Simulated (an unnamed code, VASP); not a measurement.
## GaAs: VASP beside the unnamed code

```
CELL_PARAMETERS angstrom
0.00000 2.82914 2.82914
2.82914 0.00000 2.82914
2.82914 2.82914 0.00000
ATOMIC_POSITIONS crystal
Ga 0.00000 0.00000 0.00000
As 0.25000 0.25000 0.25000
```

Alike in both runs: task single point; functional HF; k mesh 6 × 6 × 6; no spin polarisation.

|  | VASP | unnamed code |
| --- | --- | --- |
| version | VASP 6.6.1 | unnamed code |
| potentials or method | VASP PAW PBE potentials, release 64 (Ga_d, As) | scalar-relativistic, plane waves, PAW |
| plane-wave cutoff (eV) | 520 | 420 |
| occupations | gaussian, width 0.01 eV | fixed |
| valence electrons in the cell | 18 | 28 |

```tsv
	VASP	unnamed code	unnamed code less VASP
gap on the k mesh at the Fermi level (eV)	7.27	7.12	-0.150
least direct gap on the mesh (eV)	7.56	7.46	-0.104
```

VASP's potentials were made for PBE, not for HF. VASP's potentials hold 18 valence electrons a cell and the unnamed code's 28, so a difference there can come from the potentials and not from the codes.

Run times:

|  | VASP | unnamed code |
| --- | --- | --- |
| wall time | not given | 175 s |
| run on | 1 core | 2 threads |
| processor | Intel Xeon Platinum 8488C (Sapphire Rapids) | Intel Xeon at 2.5 GHz (Skylake/Cascade Lake) |
| launch command | `mpirun -np 1 vasp_std > vasp.out` | `dft run input.yaml --threads 2 --pin off --max-ram 5120MiB --backend cpu --events-out ev --progress --plain --runs-dir out` |

Each time is that of a single run on a shared host, so it is rough. A time includes anything else that the run computed. The unnamed code was a development build. These times show the scale of the cost.
